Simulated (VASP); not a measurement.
# WS2 in VASP: single point with PBEsol

Aim: the single point of WS2 with PBEsol.

Program: VASP 6.6.1. These are calculated values, not measurements. Logs are shortened: lines on timing, memory, paths and dates and some standing lists are left out, and cuts for length are marked.

## (1) The cell of the first run

The cell holds a slab with vacuum, 3 atoms: a = 3.173 Å, b = 3.173 Å, c = 21.740 Å, α = 90.00°, β = 90.00°, γ = 120.00°.

## (2) Single point, PBEsol

Input file INCAR:

```
  ALGO = Normal
  DIPOL = 0.5 0.5 0.422
  EDIFF = 1E-6
  ENCUT = 400
  GGA = PS
  GGA_COMPAT = False
  IDIPOL = 3
  ISIF = 2
  ISMEAR = 0
  LASPH = True
  LCHARG = False
  LDIPOL = True
  LREAL = False
  LWAVE = False
  NBANDS = 20
  NELM = 120
  NELMDL = -8
  PREC = Accurate
  SIGMA = 0.04
```

Input file KPOINTS:

```
k-points
0
Gamma
  12 12 1
```

Input file POSCAR:

```
WS2
1.0
    3.1730039023      0.0000000000      0.0000000000
   -1.5865019511      2.7479019857      0.0000000000
    0.0000000000      0.0000000000     21.7400000000
S W
2 1
Direct
    0.6666666667      0.3333333333      0.3499436995
    0.6666666667      0.3333333333      0.4932588730
    0.3333333333      0.6666666667      0.4215765894
```

Potentials or basis: VASP PAW PBE potentials, release 64 (S, W_sv).

Command:

```sh
$ cat potpaw_PBE.64/S/POTCAR potpaw_PBE.64/W_sv/POTCAR > POTCAR
$ mpirun -np 1 vasp_std > vasp.out
```

OUTCAR:

```text
EDIFF = 1E-6
   ENCUT = 400
   GGA = PS
   ISIF = 2
   ISMEAR = 0
   LASPH = True
   LREAL = False
   NELM = 120
   NELMDL = -8
   PREC = Accurate

 ion  position               nearest neighbor table
   1  0.667  0.333  0.350-   3 2.40   3 2.40   3 2.40
   2  0.667  0.333  0.493-   3 2.41   3 2.41   3 2.41
   3  0.333  0.667  0.422-   1 2.40   1 2.40   1 2.40   2 2.41   2 2.41   2 2.41

  LATTYP: Found a hexagonal cell.
 ALAT       =     3.1730039023
 C/A-ratio  =     6.8515516115

  Lattice vectors:

 A1 = (   3.1730039023,   0.0000000000,   0.0000000000)
 A2 = (  -1.5865019511,   2.7479019857,   0.0000000000)
 A3 = (   0.0000000000,   0.0000000000,  21.7400000000)

Analysis of symmetry for initial positions (statically):
=====================================================================
 Subroutine PRICEL returns:
 Original cell was already a primitive cell.

 Routine SETGRP: Setting up the symmetry group for a
 hexagonal supercell.

 Subroutine GETGRP returns: Found  6 space group operations
 (whereof  6 operations were pure point group operations)
 out of a pool of 24 trial point group operations.

The static configuration has the point symmetry C_3v.

Analysis of symmetry for dynamics (positions and initial velocities):
=====================================================================
 Subroutine PRICEL returns:
 Original cell was already a primitive cell.

 Routine SETGRP: Setting up the symmetry group for a
 hexagonal supercell.

 Subroutine GETGRP returns: Found  6 space group operations
 (whereof  6 operations were pure point group operations)
 out of a pool of 24 trial point group operations.

The dynamic configuration has the point symmetry C_3v.

 Subroutine INISYM returns: Found  6 space group operations
 (whereof  6 operations are pure point group operations),
 and found     1 'primitive' translations

----------------------------------------------------------------------------------------

                                     Primitive cell

  volume of cell :     189.5533

  direct lattice vectors                    reciprocal lattice vectors
     3.173003902  0.000000000  0.000000000     0.315158768  0.181956999  0.000000000
    -1.586501951  2.747901986  0.000000000     0.000000000  0.363913999  0.000000000
     0.000000000  0.000000000 21.740000000     0.000000000  0.000000000  0.045998160

  length of vectors
     3.173003902  3.173003902 21.740000000     0.363913999  0.363913999  0.045998160

  position of ions in fractional coordinates (direct lattice)
     0.666666667  0.333333333  0.349943700
     0.666666667  0.333333333  0.493258873
     0.333333333  0.666666667  0.421576589

  ion indices of the primitive-cell ions
   primitive index   ion index
                 1           1
                 2           2
                 3           3

----------------------------------------------------------------------------------------

 KPOINTS: k-points

Automatic generation of k-mesh.
 Grid dimensions read from file:
 generate k-points for:   12   12    1

 Generating k-lattice:

  Cartesian coordinates                     Fractional coordinates (reciprocal lattice)
     0.026263231  0.015163083  0.000000000     0.083333333  0.000000000  0.000000000
     0.000000000  0.030326167  0.000000000     0.000000000  0.083333333  0.000000000
     0.000000000  0.000000000  0.045998160     0.000000000  0.000000000  1.000000000

  Length of vectors
     0.030326167  0.030326167  0.045998160

  Shift w.r.t. Gamma in fractional coordinates (k-lattice)
     0.000000000  0.000000000  0.000000000

 Subroutine IBZKPT returns following result:
 ===========================================

 Found     19 irreducible k-points:

 Following reciprocal coordinates:
            Coordinates               Weight
  0.000000  0.000000  0.000000      1.000000
  0.083333 -0.000000  0.000000      6.000000
  0.166667  0.000000  0.000000      6.000000
  0.250000 -0.000000  0.000000      6.000000
  0.333333 -0.000000  0.000000      6.000000
  0.416667 -0.000000  0.000000      6.000000
[... 11 lines left out ...]
  0.333333  0.250000  0.000000     12.000000
  0.333333  0.333333  0.000000      2.000000
   k-points           NKPTS =     19   k-points in BZ     NKDIM =     19   number of bands    NBANDS=     20
   number of dos      NEDOS =    301   number of ions     NIONS =      3
   total plane-waves  NPLWV =  82944
   dimension x,y,z NGX =    24 NGY =   24 NGZ =  144
   dimension x,y,z NGXF=    48 NGYF=   48 NGZF=  288
   ions per type =               2   1
   NGX,Y,Z   is equivalent  to a cutoff of  12.57, 12.57, 11.01 a.u.
   NGXF,Y,Z  is equivalent  to a cutoff of  25.15, 25.15, 22.02 a.u.
 SYSTEM =  unknown system
   PREC   = accura    normal or accurate (medium, high low for compatibility)
   ISTART =      0    job   : 0-new  1-cont  2-samecut
   ICHARG =      2    charge: 1-file 2-atom 10-const
   ISPIN  =      1    spin polarized calculation?
   LNONCOLLINEAR =      F non collinear calculations
   LSORBIT =      F    spin-orbit coupling
   LASPH  =      T    aspherical Exc in radial PAW
   ENCUT  =  400.0 eV  29.40 Ry    5.42 a.u.   5.17  5.17 35.45*2*pi/ulx,y,z
   NELM   =    120;   NELMIN=  2; NELMDL= -8     # of ELM steps
   EDIFF  = 0.1E-05   stopping-criterion for ELM
   LREAL  =      F    real-space projection
   EDIFFG = 0.1E-04   stopping-criterion for IOM
   NSW    =      0    number of steps for IOM
   IBRION =     -1    ionic relax: 0-MD 1-quasi-New 2-CG
   NFREE  =      0    steps in history (QN), initial steepest desc. (CG)
   ISIF   =      2    stress and relaxation
   ISYM   =      2    0-nonsym 1-usesym 2-fastsym
   POTIM  = 0.5000    time-step for ionic-motion
   TEBEG  =    0.0;   TEEND  =   0.0 temperature during run
   PSTRESS=    0.0 pullay stress
   NELECT =      26.0000    total number of electrons
   NUPDOWN=      -1.0000    fix difference up-down
   EMIN   =  10.00;   EMAX   =-10.00  energy-range for DOS
   EFERMI =   0.00;   METHOD = LEGACY
   ISMEAR =     0;   SIGMA  =   0.04  broadening in eV -4-tet -1-fermi 0-gaus
   EFERMI_NEDOS =   21; number of points for ismear=-14 and -15
   IALGO  =     38    algorithm
   IMIX   =      4    mixing-type and parameters
     AMIX     =   0.40;   BMIX     =  1.00
     AMIX_MAG =   1.60;   BMIX_MAG =  1.00
  volume/ion in A,a.u.               =      63.18       426.39
  Fermi-wavevector in a.u.,A,eV,Ry     =   0.844285  1.595466  9.698455  0.712816
  Thomas-Fermi vector in A             =   1.959288
   LORBIT       =      0    0 simple, 1 ext, 2 COOP (PROOUT), +10 PAW based schemes
   GGA     = PS    functional components
   LHFCALC =     F    Hartree Fock is set to
   AEXX    =    0.0000 exact exchange contribution
   IVDW    =     0    specifies the selected vdW correction
   LEPSILON=     F    determine dielectric tensor
   LRPA    =     F    only Hartree local field effects (RPA)
 non-spin polarized calculation
 Gauss-broadening in eV      SIGMA  =   0.04
  energy-cutoff  :      400.00
  volume of cell :      189.55
 maximum number of plane-waves:      3466
 NGX is ok and might be reduce to    24
   NGX = 11   NGY = 11   NGZ = 71

 dipolmoment           0.000000      0.000000      0.000022 electrons x Angstroem

 number of electron      26.0000002 magnetization

 dipolmoment           0.000000      0.000000     -0.000031 electrons x Angstroem

 Free energy of the ion-electron system (eV)
  ---------------------------------------------------
  ext. energy  EPLUGINS =         0.00000000
  ---------------------------------------------------
  free energy    TOTEN  =       -25.24113909 eV

  energy without entropy =      -25.24113909  energy(sigma->0) =      -25.24113909

 E-fermi :  -2.0688     XC(G=0):  -3.5880

 val. band max:       -2.2396946061   @ k =   0.3333   0.3333   0.0000
 cond. band min:      -0.4203259841   @ k =   0.3333   0.3333   0.0000
 fundamental gap:      1.8193686221
 Fermi energy:        -2.0687865811

 k-point     1 :       0.0000    0.0000    0.0000
  band No.  band energies     occupation
      1     -76.1719      2.00000
      2     -40.4274      2.00000
      3     -40.2645      2.00000
      4     -40.2645      2.00000
      5     -17.0409      2.00000
      6     -15.3391      2.00000
[... 12 lines left out ...]
     19       3.2379      0.00000
     20       3.3622      0.00000

 k-point     2 :       0.0833   -0.0000    0.0000
  band No.  band energies     occupation
      1     -76.1707      2.00000
      2     -40.4231      2.00000
      3     -40.2884      2.00000
      4     -40.2700      2.00000
      5     -16.9236      2.00000
      6     -15.2971      2.00000
[... 12 lines left out ...]
     19       3.3761      0.00000
     20       3.6760      0.00000

 k-point     3 :       0.1667    0.0000    0.0000
  band No.  band energies     occupation
      1     -76.1675      2.00000
      2     -40.4113      2.00000
      3     -40.3532      2.00000
      4     -40.2851      2.00000
      5     -16.5895      2.00000
      6     -15.1779      2.00000
[... 12 lines left out ...]
     19       3.7773      0.00000
     20       4.2937      0.00000

 k-point     4 :       0.2500   -0.0000    0.0000
  band No.  band energies     occupation
      1     -76.1631      2.00000
      2     -40.4405      2.00000
      3     -40.3952      2.00000
      4     -40.3057      2.00000
      5     -16.0929      2.00000
      6     -15.0026      2.00000
[... 12 lines left out ...]
     19       4.3971      0.00000
     20       4.9114      0.00000

 k-point     5 :       0.3333   -0.0000    0.0000
  band No.  band energies     occupation
      1     -76.1587      2.00000
      2     -40.5266      2.00000
      3     -40.3790      2.00000
      4     -40.3261      2.00000
      5     -15.5304      2.00000
      6     -14.8097      2.00000
[... 12 lines left out ...]
     19       5.0529      0.00000
     20       5.1545      0.00000

 k-point     6 :       0.4167   -0.0000    0.0000
  band No.  band energies     occupation
      1     -76.1554      2.00000
      2     -40.5888      2.00000
      3     -40.3671      2.00000
      4     -40.3411      2.00000
      5     -15.0548      2.00000
      6     -14.6545      2.00000
[... 12 lines left out ...]
     19       5.3199      0.00000
     20       5.4805      0.00000

 k-point     7 :       0.5000   -0.0000    0.0000
  band No.  band energies     occupation
      1     -76.1542      2.00000
      2     -40.6114      2.00000
      3     -40.3628      2.00000
      4     -40.3465      2.00000
      5     -14.8611      2.00000
      6     -14.5942      2.00000
[... 12 lines left out ...]
     19       5.4198      0.00000
     20       5.7271      0.00000
[... 162 lines left out ...]
 k-point    15 :       0.3333    0.1667    0.0000
  band No.  band energies     occupation
      1     -76.1542      2.00000
      2     -40.5682      2.00000
      3     -40.3914      2.00000
      4     -40.3628      2.00000
      5     -14.8849      2.00000
      6     -14.5737      2.00000
[... 12 lines left out ...]
     19       6.0667      0.00000
     20       6.2852      0.00000

 k-point    16 :       0.4167    0.1667    0.0000
  band No.  band energies     occupation
      1     -76.1532      2.00000
      2     -40.5832      2.00000
      3     -40.4009      2.00000
      4     -40.3590      2.00000
      5     -14.7144      2.00000
      6     -14.5152      2.00000
[... 12 lines left out ...]
     19       6.4384      0.00000
     20       7.0727      0.00000

 k-point    17 :       0.2500    0.2500    0.0000
  band No.  band energies     occupation
      1     -76.1542      2.00000
      2     -40.5477      2.00000
      3     -40.4125      2.00000
      4     -40.3628      2.00000
      5     -14.8926      2.00000
      6     -14.5668      2.00000
[... 12 lines left out ...]
     19       5.8451      0.00000
     20       6.3042      0.00000

 k-point    18 :       0.3333    0.2500    0.0000
  band No.  band energies     occupation
      1     -76.1526      2.00000
      2     -40.5519      2.00000
      3     -40.4474      2.00000
      4     -40.3569      2.00000
      5     -14.6295      2.00000
      6     -14.4667      2.00000
[... 12 lines left out ...]
     19       5.5490      0.00000
     20       6.9324      0.00000

 k-point    19 :       0.3333    0.3333    0.0000
  band No.  band energies     occupation
      1     -76.1520      2.00000
      2     -40.5246      2.00000
      3     -40.4892      2.00000
      4     -40.3547      2.00000
      5     -14.5338      2.00000
      6     -14.4238      2.00000
[... 12 lines left out ...]
     19       4.8752      0.00000
     20       7.1290      0.00000

------------------------ aborting loop because EDIFF is reached ----------------------------------------

 vacuum level on the upper side and lower side of the slab       (xc-potential included)        -0.090        -0.082

  FORCE on cell =-STRESS in cart. coord.  units (eV):
  Direction    XX          YY          ZZ          XY          YZ          ZX
  --------------------------------------------------------------------------------------
  -------------------------------------------------------------------------------------
  Total       -0.8303255     -0.8303255     -0.0122855     -0.0000000      0.0000000      0.0000000
  in kB       -7.0182294     -7.0182294     -0.1038421     -0.0000000      0.0000000      0.0000000
  external PRESSURE =      -4.7134336 kB  Pullay stress =       0.0000000 kB

 VOLUME and BASIS-vectors are now :
 -----------------------------------------------------------------------------
  energy-cutoff  :      400.00
  volume of cell :      189.55
      direct lattice vectors                 reciprocal lattice vectors
     3.173003902  0.000000000  0.000000000     0.315158768  0.181956999  0.000000000
    -1.586501951  2.747901986  0.000000000     0.000000000  0.363913999  0.000000000
     0.000000000  0.000000000 21.740000000     0.000000000  0.000000000  0.045998160

 POSITION                                       TOTAL-FORCE (eV/Angst)
 -----------------------------------------------------------------------------------
      1.58650      0.91597      7.60778         0.000000     -0.000000     -0.013006
      1.58650      0.91597     10.72345         0.000000     -0.000000     -0.004779
     -0.00000      1.83193      9.16508        -0.000000      0.000000      0.017785
 -----------------------------------------------------------------------------------
    total drift:                               -0.000000      0.000000      0.000311

  FREE ENERGIE OF THE ION-ELECTRON SYSTEM (eV)
  ---------------------------------------------------
  free  energy   TOTEN  =       -25.2411390936 eV

  energy  without entropy=      -25.2411390936  energy(sigma->0) =      -25.24113909

 vacuum level on the upper side and lower side of the slab         3.396         3.400
```

Run time: 2.6 min. Hardware: 1 thread of Intel Xeon (Emerald Rapids), shared host; peak memory 0.27 GiB.

What came out:

| Quantity | Value |
| --- | --- |
| Free energy | -25.2411 eV |
| Largest force | 0.018 eV/Å |
| Band gap on the k mesh | 1.82 eV |

Forces in eV/Å, atoms in the order of the input:
```
S    0.000  0.000 -0.013
S    0.000  0.000 -0.005
W    0.000  0.000  0.018
```

Levels at points of the mesh, in eV from the valence-band top:
```csv
k point,band 11,band 12,band 13,band 14,band 15,band 16
"(0.00, 0.00, 0.00)",-1.63,-1.63,-0.02,2.93,2.93,3.14
"(0.50, 0.00, 0.00)",-2.10,-1.25,-0.93,2.89,3.35,4.08
```

Caveat: the PAW data sets were made with another functional, which shifts forces and pressure a little; spin-orbit coupling is left out, which moves the levels of the heavy elements.
